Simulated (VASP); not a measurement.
Wanted: the native input for a VASP 6.6.1 run.

```yaml
Task: relaxation of cell and atoms
Functional: PBE
Potentials_or_basis: VASP PAW PBE potentials, release 64 (Si, Ge_d)
Cutoff: 500 eV
k_mesh: 8 × 6 × 6
Occupations: gaussian, width 0.1 eV
Spin: no spin polarisation
Dipole_correction: no
Further_INCAR_settings: ALGO = Normal; EDIFF = 1e-07; IBRION = 2; EDIFFG = -0.01; NSW = 100; ISIF = 3
```

The structure of Si6Ge lies in POSCAR:

```
Si6Ge
1.0
    4.4883421010      0.0000000000      0.0000000000
    0.0000000000      2.7380993170      5.6135868733
    0.0000000000     -2.7380993170      5.6135868733
Si Ge
6 1
Direct
    0.5000000000      0.4404363178      0.0043983115
    0.5000000000      0.0043983115      0.4404363178
    0.5000000000      0.5603693696      0.5603693696
    0.0000000000      0.5952202659      0.0231659138
    0.0000000000      0.0231659138      0.5952202659
    0.0000000000      0.4690163218      0.4690163218
    0.5000000000      0.9110787477      0.9110787477
```

These files were run (other wordings do the same):

INCAR

```
SYSTEM = Si6Ge
PREC = Accurate
ENCUT = 500
EDIFF = 1E-7
ISMEAR = 0
SIGMA = 0.1
LREAL = .False.
LASPH = .True.
NELM = 120
ALGO = Normal
ISIF = 3
LWAVE = .False.
LCHARG = .False.
GGA = PE
IBRION = 2
NSW = 100
EDIFFG = -0.01
GGA_COMPAT = .False.
NELMIN = 4
```

KPOINTS

```
regular mesh
0
Gamma
  8 6 6
  0 0 0
```

Potentials or basis: VASP PAW PBE potentials, release 64 (Si, Ge_d).

The run is started by

```bash
$ cat potpaw_PBE.64/Si/POTCAR potpaw_PBE.64/Ge_d/POTCAR > POTCAR
$ mpirun -np 1 vasp_std > vasp.out
```

Results of the run:

```yaml
Relaxed_volume: 19.52 Å³/atom
Relaxed_cell: a = 4.379 Å, b = 6.277 Å, c = 6.277 Å, α = 52.35°, β = 90.00°, γ = 90.00°
Space_group_after_relaxing_to_0.1_Å: Amm2 (No. 38)
Energy_gained_by_relaxing: 7.8 meV/atom
Ionic_steps: 15
Pressure_after_relaxing: 0.0 GPa
Largest_force_after_relaxing: 0.009 eV/Å
Band_gap_on_the_k_mesh: zero (bands 19 and 20 overlap by 1.58 eV)
```

Run time: 32 min on 1 thread of Oxide Virtual Turin-like Processor, with other jobs on the host, peak memory 0.37 GiB.
